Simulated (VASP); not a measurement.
Input of a VASP 6.6.1 run:

File POSCAR:

```
Ir
1.0
    2.4815209647      0.0000000000      0.0000000000
    0.0000000000      2.4815209647      0.0000000000
    0.0000000000      0.0000000000      2.4815209647
Ir
1
Direct
    0.0000000000      0.0000000000      0.0000000000
```

File INCAR.step1:

```
SYSTEM = Ir
PREC = Accurate ; ENCUT = 620
ISMEAR = -1 ; SIGMA = 0.05
LREAL = .False. ; LASPH = .True.
NELM = 200 ; ISPIN = 2
MAGMOM = 1 ; LMAXMIX = 4
GGA = PE ; ALGO = Normal
EDIFF = 1E-5 ; LWAVE = .True.
LCHARG = .False. ; GGA_COMPAT = .False.
IBRION = 2 ; ISIF = 3
EDIFFG = -0.005 ; NELMIN = 4
NSW = 100
```

The input INCAR.step2:

```
SYSTEM = Ir
PREC = Accurate ; ENCUT = 620
EDIFF = 1E-7 ; ISMEAR = -1
SIGMA = 0.05 ; LREAL = .False.
LASPH = .True. ; NELM = 200
ALGO = Normal ; ISIF = 3
LWAVE = .False. ; LCHARG = .False.
ISPIN = 2 ; MAGMOM = 1
LORBIT = 11 ; LMAXMIX = 4
METAGGA = R2SCAN ; LMIXTAU = .True.
IBRION = 2 ; NSW = 80
EDIFFG = -0.01 ; ISTART = 1
GGA_COMPAT = .False. ; NELMIN = 4
```

File KPOINTS:

```
Automatic mesh
0
Gamma
  13 13 13
  0 0 0
```

Potentials or basis: VASP PAW PBE potentials, release 64 (Ir_sv_GW).

Command:

```console
$ cat potpaw_PBE.64/Ir_sv_GW/POTCAR > POTCAR
$ cp INCAR.step1 INCAR
$ mpirun -np 1 vasp_std > vasp.out
$ cp INCAR.step2 INCAR
$ mpirun -np 1 vasp_std > vasp.out
```

What does it give for the net moment?

0.00 μB per cell.

What does it give for the relaxed volume?

16.56 Å³/atom.

Final structure:
```yaml
crystal:
  lattice:
    - [2.54901, 0.00000, 0.00000]
    - [0.00000, 2.54901, 0.00000]
    - [0.00000, 0.00000, 2.54901]
  atoms:
    - { symbol: Ir, position: [0.00000, 0.00000, 0.00000] }
```

Caveat: the PAW data sets were made with another functional, which shifts forces and pressure a little.

Run time: the r2SCAN cell relaxation behind this took 8.9 min on one MPI rank of Intel Xeon 6975P-C (Granite Rapids). The host was shared with other jobs, which can slow a run.
